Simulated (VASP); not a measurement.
Input of a VASP 6.6.1 run:

File INCAR:

```
  PREC = Accurate
  ENCUT = 520
  EDIFF = 1E-6
  ISMEAR = -1
  SIGMA = 0.08
  LREAL = F
  LASPH = T
  NELM = 80
  ALGO = Normal
  ISIF = 2
  LWAVE = F
  LCHARG = T
  GGA = PE
  LELF = T
  LVHAR = T
  NBANDS = 16
```

Contents of KPOINTS:

```
Automatic mesh
0
Gamma
  15 15 8
```

File POSCAR:

```
Co
1.0
    2.5403958891      0.0000000000      0.0000000000
   -1.2701979446      2.2000473756      0.0000000000
    0.0000000000      0.0000000000      4.1234574576
Co
2
Direct
    0.3333333333      0.6666666667      0.2500000000
    0.6666666667      0.3333333333      0.7500000000
```

Potentials or basis: VASP PAW PBE potentials, release 64 (Co).

Command:

```bash
$ cat potpaw_PBE.64/Co/POTCAR > POTCAR
$ mpirun -np 1 vasp_std > vasp.out
```

Problem. What does it give for the pressure?

Solution. -21.1 GPa.

Problem. What does it give for the band gap on the k mesh?

Solution. Zero (band 9 reaches 9.58 eV, above the bottom of band 10 at 8.28 eV).

Stress tensor (GPa, compression positive):
```
-20.40   0.00   0.00
  0.00 -20.40   0.00
  0.00   0.00 -22.42
```

Caveat: the run has no spin polarisation. Spin polarisation is off, so any magnetic state and its effect on volume and gap are missing.

The PBE single point behind this (2 atoms in its input) took 29 s of wall time on one MPI rank of Intel Xeon 6975P-C. The host was shared with other jobs, which can slow a run.
